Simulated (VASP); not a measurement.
Runs of VASP 6.6.1 on CsH. Symmetry: P6_3/mmc, No. 194, hexagonal system. The conventional cell has a = 4.368 Å, b = 4.368 Å, c = 7.849 Å, α = 90.00°, β = 90.00°, γ = 120.00°. Within 4.2 Å of Cs (site symmetry -3m) lie 6 H at 3.20 Å and 2 Cs at 3.92 Å. Within 4.2 Å of H (site symmetry -6m2) lie 6 Cs at 3.20 Å. 

| level | k mesh | smearing | gap on the mesh (eV) | pressure (GPa) |
| --- | --- | --- | --- | --- |
| PBE | 5 × 5 × 5 | gaussian 0.01 eV | (a) | 0.3 |
| PBE | 6 × 6 × 2 | fermi-dirac 0.001 eV | 2.27 | 0.3 |
| PBE | 6 × 6 × 2 | methfessel-paxton 0.309 eV | 2.28 | 0.3 |
| PBE | 4 × 4 × 4 | gaussian 0.01 eV | 2.27 | 0.3 |
| PBE+D3(BJ) | 6 × 6 × 2 | gaussian 0.01 eV | 2.27 | -0.2 |
| PBE | 6 × 6 × 2 | methfessel-paxton 0.2 eV | 2.27 | 0.3 |
| PBE | 6 × 6 × 2 | gaussian 0.05 eV | 2.27 | 0.3 |

Alike in all rows: task single point; potentials or basis VASP PAW PBE potentials, release 64 (Cs_sv, H); no spin polarisation; cell as given; cutoff (eV) 500.

Problem. Estimate the missing entries.

Solution. (a) 2.65.

Caveats: spin-orbit coupling is left out, which moves the levels of the heavy elements.

A k mesh can miss the band edges, and the runs leave out spin-orbit coupling on Cs.

Wall time of the runs with 4 atoms in the input: PBE+D3(BJ) single point, 26 s; PBE single point (6 runs), 17 to 38 s each. They ran on one MPI rank of Intel Xeon (Emerald Rapids) or Intel Xeon 8481C. Launch command: `mpirun -np 1 vasp_std > vasp.out`. This isn't a like-for-like benchmark. The hosts were shared, so the times are rough.
